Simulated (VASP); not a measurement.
# TlIrF6 in VASP: single point with LDA

Aim: the single point of TlIrF6 with LDA.

Everything below comes from runs of VASP 6.6.1. Logs are shortened: lines on timing, memory, paths and dates and some standing lists are left out, and cuts for length are marked.

### 1 The cell of the first run

The cell holds a sublattice, 8 atoms: a = 6.479 Å, b = 6.479 Å, c = 6.479 Å, α = 60.00°, β = 60.00°, γ = 60.00°.

### 2 Single point, LDA, collinear spin

INCAR reads:

```
PREC = Accurate
ENCUT = 520
EDIFF = 1E-6
ISMEAR = 0
SIGMA = 0.1
LREAL = False
LASPH = True
NELM = 200
ALGO = Normal
ISIF = 2
LWAVE = False
LCHARG = False
ISPIN = 2
MAGMOM = 0 0 1 1 1 1 1 1
LORBIT = 11
LMAXMIX = 4
NBANDS = 46
GGA_COMPAT = False
```

KPOINTS reads:

```
Automatic mesh
0
Gamma
  6 6 6
```

POSCAR reads:

```
TlIrF6
1.0
    0.0000000000      4.5811959400      4.5811959400
    4.5811959400      0.0000000000      4.5811959400
    4.5811959400      4.5811959400      0.0000000000
Tl Ir F
1 1 6
Direct
    0.5000000000      0.5000000000      0.5000000000
    0.0000000000      0.0000000000      0.0000000000
    0.7794569800      0.2205430200      0.2205430200
    0.2205430200      0.2205430200      0.7794569800
    0.2205430200      0.7794569800      0.7794569800
    0.2205430200      0.7794569800      0.2205430200
    0.7794569800      0.2205430200      0.7794569800
    0.7794569800      0.7794569800      0.2205430200
```

Potentials or basis: VASP PAW LDA potentials, release 64 (Tl_d, Ir, F).

Launch:

```bash
> cat potpaw_LDA.64/Tl_d/POTCAR potpaw_LDA.64/Ir/POTCAR potpaw_LDA.64/F/POTCAR > POTCAR
> mpirun -np 1 vasp_std > vasp.out
```

OUTCAR:

```text
PREC = Accurate
   ENCUT = 520
   EDIFF = 1E-6
   ISMEAR = 0
   LREAL = False
   LASPH = True
   NELM = 200
   ISIF = 2
   ISPIN = 2
   LORBIT = 11

 ion  position               nearest neighbor table
   1  0.500  0.500  0.500-   3 2.56   4 2.56   5 2.56   6 2.56   7 2.56   8 2.56
   2  0.000  0.000  0.000-   3 2.02   4 2.02   5 2.02   6 2.02   7 2.02   8 2.02
   3  0.779  0.221  0.221-   2 2.02   1 2.56
   4  0.221  0.221  0.779-   2 2.02   1 2.56
   5  0.221  0.779  0.779-   2 2.02   1 2.56
   6  0.221  0.779  0.221-   2 2.02   1 2.56
   7  0.779  0.221  0.779-   2 2.02   1 2.56
   8  0.779  0.779  0.221-   2 2.02   1 2.56

  LATTYP: Found a face centered cubic cell.
 ALAT       =     9.1623918800

  Lattice vectors:

 A1 = (   0.0000000000,   4.5811959400,   4.5811959400)
 A2 = (   4.5811959400,   0.0000000000,   4.5811959400)
 A3 = (   4.5811959400,   4.5811959400,   0.0000000000)

Analysis of symmetry for initial positions (statically):
=====================================================================
 Subroutine PRICEL returns:
 Original cell was already a primitive cell.

 Routine SETGRP: Setting up the symmetry group for a
 face centered cubic supercell.

 Subroutine GETGRP returns: Found 48 space group operations
 (whereof 48 operations were pure point group operations)
 out of a pool of 48 trial point group operations.

The static configuration has the point symmetry O_h .

Analysis of symmetry for dynamics (positions and initial velocities):
=====================================================================
 Subroutine PRICEL returns:
 Original cell was already a primitive cell.

 Routine SETGRP: Setting up the symmetry group for a
 face centered cubic supercell.

 Subroutine GETGRP returns: Found 48 space group operations
 (whereof 48 operations were pure point group operations)
 out of a pool of 48 trial point group operations.

The dynamic configuration has the point symmetry O_h .

Analysis of structural, dynamic, and magnetic symmetry:
=====================================================================
 Subroutine PRICEL returns:
 Original cell was already a primitive cell.

 Routine SETGRP: Setting up the symmetry group for a
 face centered cubic supercell.

 Subroutine GETGRP returns: Found 48 space group operations
 (whereof 48 operations were pure point group operations)
 out of a pool of 48 trial point group operations.

The overall configuration has the point symmetry O_h .

 Subroutine INISYM returns: Found 48 space group operations
 (whereof 48 operations are pure point group operations),
 and found     1 'primitive' translations

----------------------------------------------------------------------------------------

                                     Primitive cell

  volume of cell :     192.2944

  direct lattice vectors                    reciprocal lattice vectors
     0.000000000  4.581195940  4.581195940    -0.109141806  0.109141806  0.109141806
     4.581195940  0.000000000  4.581195940     0.109141806 -0.109141806  0.109141806
     4.581195940  4.581195940  0.000000000     0.109141806  0.109141806 -0.109141806

  length of vectors
     6.478789430  6.478789430  6.478789430     0.189039154  0.189039154  0.189039154

  position of ions in fractional coordinates (direct lattice)
     0.500000000  0.500000000  0.500000000
     0.000000000  0.000000000  0.000000000
     0.779456980  0.220543020  0.220543020
     0.220543020  0.220543020  0.779456980
     0.220543020  0.779456980  0.779456980
     0.220543020  0.779456980  0.220543020
     0.779456980  0.220543020  0.779456980
     0.779456980  0.779456980  0.220543020

  ion indices of the primitive-cell ions
   primitive index   ion index
                 1           1
                 2           2
                 3           3
                 4           4
                 5           5
                 6           6
                 7           7
                 8           8
[... 44 lines left out ...]
 -0.333333  0.500000  0.166667     12.000000
   k-points           NKPTS =     16   k-points in BZ     NKDIM =     16   number of bands    NBANDS=     46
   number of dos      NEDOS =    301   number of ions     NIONS =      8
   total plane-waves  NPLWV = 110592
   dimension x,y,z NGX =    48 NGY =   48 NGZ =   48
   dimension x,y,z NGXF=    96 NGYF=   96 NGZF=   96
   ions per type =               1   1   6
   NGX,Y,Z   is equivalent  to a cutoff of  12.32, 12.32, 12.32 a.u.
   NGXF,Y,Z  is equivalent  to a cutoff of  24.63, 24.63, 24.63 a.u.
 SYSTEM =  unknown system
   PREC   = accura    normal or accurate (medium, high low for compatibility)
   ISTART =      0    job   : 0-new  1-cont  2-samecut
   ICHARG =      2    charge: 1-file 2-atom 10-const
   ISPIN  =      2    spin polarized calculation?
   LNONCOLLINEAR =      F non collinear calculations
   LSORBIT =      F    spin-orbit coupling
   LASPH  =      T    aspherical Exc in radial PAW
   ENCUT  =  520.0 eV  38.22 Ry    6.18 a.u.  12.05 12.05 12.05*2*pi/ulx,y,z
   NELM   =    200;   NELMIN=  2; NELMDL= -5     # of ELM steps
   EDIFF  = 0.1E-05   stopping-criterion for ELM
   LREAL  =      F    real-space projection
   EDIFFG = 0.1E-04   stopping-criterion for IOM
   NSW    =      0    number of steps for IOM
   IBRION =     -1    ionic relax: 0-MD 1-quasi-New 2-CG
   NFREE  =      0    steps in history (QN), initial steepest desc. (CG)
   ISIF   =      2    stress and relaxation
   ISYM   =      2    0-nonsym 1-usesym 2-fastsym
   POTIM  = 0.5000    time-step for ionic-motion
   TEBEG  =    0.0;   TEEND  =   0.0 temperature during run
   PSTRESS=    0.0 pullay stress
   NELECT =      64.0000    total number of electrons
   NUPDOWN=      -1.0000    fix difference up-down
   EMIN   =  10.00;   EMAX   =-10.00  energy-range for DOS
   EFERMI =   0.00;   METHOD = LEGACY
   ISMEAR =     0;   SIGMA  =   0.10  broadening in eV -4-tet -1-fermi 0-gaus
   EFERMI_NEDOS =   21; number of points for ismear=-14 and -15
   IALGO  =     38    algorithm
   IMIX   =      4    mixing-type and parameters
     AMIX     =   0.40;   BMIX     =  1.00
     AMIX_MAG =   1.60;   BMIX_MAG =  1.00
  volume/ion in A,a.u.               =      24.04       162.21
  Fermi-wavevector in a.u.,A,eV,Ry     =   1.134521  2.143934 17.512581  1.287138
  Thomas-Fermi vector in A             =   2.271225
   LORBIT       =     11    0 simple, 1 ext, 2 COOP (PROOUT), +10 PAW based schemes
   GGA     = CA    functional components
   LHFCALC =     F    Hartree Fock is set to
   AEXX    =    0.0000 exact exchange contribution
   IVDW    =     0    specifies the selected vdW correction
   LEPSILON=     F    determine dielectric tensor
   LRPA    =     F    only Hartree local field effects (RPA)
 spin polarized calculation
 Gauss-broadening in eV      SIGMA  =   0.10
  energy-cutoff  :      520.00
  volume of cell :      192.29
 maximum number of plane-waves:      5218
   NGX = 25   NGY = 25   NGZ = 25

 number of electron      64.0000005 magnetization       1.9826231

 Free energy of the ion-electron system (eV)
  ---------------------------------------------------
  ext. energy  EPLUGINS =         0.00000000
  ---------------------------------------------------
  free energy    TOTEN  =       -38.07082437 eV

  energy without entropy =      -37.99793982  energy(sigma->0) =      -38.03438209

 E-fermi :  -3.0418     XC(G=0):  -7.4359

 val. band max:       -3.0435278348   @ k =  -0.1667   0.1667   0.0000
 cond. band min:      -3.0415895510   @ k =   0.1667   0.0000   0.0000
 fundamental gap:      0.0019382838
 Fermi energy:        -3.0418208473

 spin component 1

 k-point     1 :       0.0000    0.0000    0.0000
  band No.  band energies     occupation
      1     -24.8341      1.00000
      2     -24.5425      1.00000
      3     -24.5425      1.00000
      4     -24.3880      1.00000
      5     -24.3880      1.00000
      6     -24.3880      1.00000
[... 741 lines left out ...]
     43       8.2910      0.00000
     44       8.7877      0.00000
 Fermi energy:        -3.0418208473

 spin component 2

 k-point     1 :       0.0000    0.0000    0.0000
  band No.  band energies     occupation
      1     -24.6500      1.00000
      2     -24.3531      1.00000
      3     -24.3531      1.00000
      4     -24.2026      1.00000
      5     -24.2026      1.00000
      6     -24.2026      1.00000
[... 741 lines left out ...]
     43       8.3680      0.00000
     44       8.8827      0.00000
 [bands above 44 left out]

------------------------ aborting loop because EDIFF is reached ----------------------------------------

  FORCE on cell =-STRESS in cart. coord.  units (eV):
  Direction    XX          YY          ZZ          XY          YZ          ZX
  --------------------------------------------------------------------------------------
  -------------------------------------------------------------------------------------
  Total      -10.6291857    -10.6291857    -10.6291857     -0.0000000      0.0000000     -0.0000000
  in kB      -88.5612995    -88.5612995    -88.5612995     -0.0000000      0.0000000     -0.0000000
  external PRESSURE =     -88.5612995 kB  Pullay stress =       0.0000000 kB

 VOLUME and BASIS-vectors are now :
 -----------------------------------------------------------------------------
  energy-cutoff  :      520.00
  volume of cell :      192.29
      direct lattice vectors                 reciprocal lattice vectors
     0.000000000  4.581195940  4.581195940    -0.109141806  0.109141806  0.109141806
     4.581195940  0.000000000  4.581195940     0.109141806 -0.109141806  0.109141806
     4.581195940  4.581195940  0.000000000     0.109141806  0.109141806 -0.109141806

 POSITION                                       TOTAL-FORCE (eV/Angst)
 -----------------------------------------------------------------------------------
      4.58120      4.58120      4.58120         0.000000      0.000000     -0.000000
      0.00000      0.00000      0.00000         0.000000      0.000000     -0.000000
      2.02070      4.58120      4.58120        -2.400043      0.000000     -0.000000
      4.58120      4.58120      2.02070         0.000000      0.000000     -2.400043
      7.14169      4.58120      4.58120         2.400043      0.000000     -0.000000
      4.58120      2.02070      4.58120         0.000000     -2.400043     -0.000000
      4.58120      7.14169      4.58120         0.000000      2.400043     -0.000000
      4.58120      4.58120      7.14169         0.000000      0.000000      2.400043
 -----------------------------------------------------------------------------------
    total drift:                                0.000000      0.000000     -0.000000

  FREE ENERGIE OF THE ION-ELECTRON SYSTEM (eV)
  ---------------------------------------------------
  free  energy   TOTEN  =       -38.0708243690 eV

  energy  without entropy=      -37.9979398174  energy(sigma->0) =      -38.03438209

 total charge

# of ion       s       p       d       tot
------------------------------------------
    1        1.257   0.101   9.691  11.049
    2        0.519   0.642   6.379   7.541
    3        1.738   4.238   0.000   5.976
    4        1.738   4.238   0.000   5.976
    5        1.738   4.238   0.000   5.976
    6        1.738   4.238   0.000   5.976
    7        1.738   4.238   0.000   5.976
    8        1.738   4.238   0.000   5.976
--------------------------------------------------
tot         12.202  26.173  16.070  54.445

 magnetization (x)

# of ion       s       p       d       tot
------------------------------------------
    1       -0.009  -0.001  -0.000  -0.011
    2        0.006   0.004   1.237   1.248
    3        0.001   0.103   0.000   0.104
    4        0.001   0.103   0.000   0.104
    5        0.001   0.103   0.000   0.104
    6        0.001   0.103   0.000   0.104
    7        0.001   0.103   0.000   0.104
    8        0.001   0.103   0.000   0.104
--------------------------------------------------
tot          0.001   0.623   1.237   1.861
```

It took 9.1 min on 1 thread of Intel Xeon 8259CL, shared host; peak memory 0.42 GiB.

Results:

```
Free energy                                           : -38.0708 eV
Pressure                                              : -8.9 GPa
Largest force                                         : 2.400 eV/Å
Band gap on the k mesh                                : zero (filled and empty bands overlap)
Net moment                                            : 1.98 μB per cell
Site moments                                          : Tl -0.01; Ir +1.25; F +0.10 μB
Valence electrons inside the program's atomic spheres : Tl 11.05; Ir 7.54; F 5.98
```

Forces on the atoms (eV/Å):
```
Tl   0.000  0.000  0.000
Ir   0.000  0.000  0.000
F   -2.400  0.000  0.000
F    0.000  0.000 -2.400
F    2.400  0.000  0.000
F    0.000 -2.400  0.000
F    0.000  2.400  0.000
F    0.000  0.000  2.400
```

Caveat: spin-orbit coupling is left out, which moves the levels of the heavy elements.
